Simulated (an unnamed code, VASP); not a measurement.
**TaTl: VASP beside the unnamed code**

```
Ta Tl
1.0
     0.00000    2.94573    2.94573
     2.94573    0.00000    2.94573
     2.94573    2.94573    0.00000
Ta Tl
1 1
Direct
  0.00000 0.00000 0.00000
  0.75000 0.75000 0.75000
```

Alike in both runs: task relaxation of cell and atoms; functional PBE; k mesh 6 × 6 × 6; occupations gaussian, width 0.1 eV; no spin polarisation.

|  | VASP | unnamed code |
| --- | --- | --- |
| version | VASP 6.6.1 | unnamed code |
| potentials or method | VASP PAW PBE potentials, release 64 (Ta_pv, Tl_d), cutoff 600 eV | scalar-relativistic, plane waves, PAW |
| valence electrons in the cell | 24 | 26 |

The unnamed code gave:

```
gap on the k mesh at the Fermi level, each at its own relaxed structure (eV) : none
relaxed volume (Å³/atom)                                                     : 31.33
relaxed cell length with the largest relative difference (Å)                 : 4.458
```

What did VASP give for the same quantities?

gap on the k mesh at the Fermi level, each at its own relaxed structure (eV): none; relaxed volume (Å³/atom): 31.34; relaxed cell length with the largest relative difference (Å): 4.459.

A gap of «none» marks a metal or a gap that the smearing closes. VASP's potentials hold 24 valence electrons a cell and the unnamed code's 26, so a difference there can come from the potentials and not from the codes.

Spin-orbit coupling is off throughout. Noted on VASP's run: the volume moved by over 15 %.

How long it took:

- unnamed code: 16 s of wall time on 1 thread of an Intel Xeon Platinum 8259CL (Skylake/Cascade Lake), started by `dft run input.yaml --threads 1 --pin off --max-ram 2560MiB --backend cpu --events-out ev --progress --plain --runs-dir out`.

Each time is that of a single run on a host shared with other jobs, which can slow it. The unnamed code's time covers its whole relaxation, of 5 steps. The unnamed code was a development build. These times show the scale of the cost.
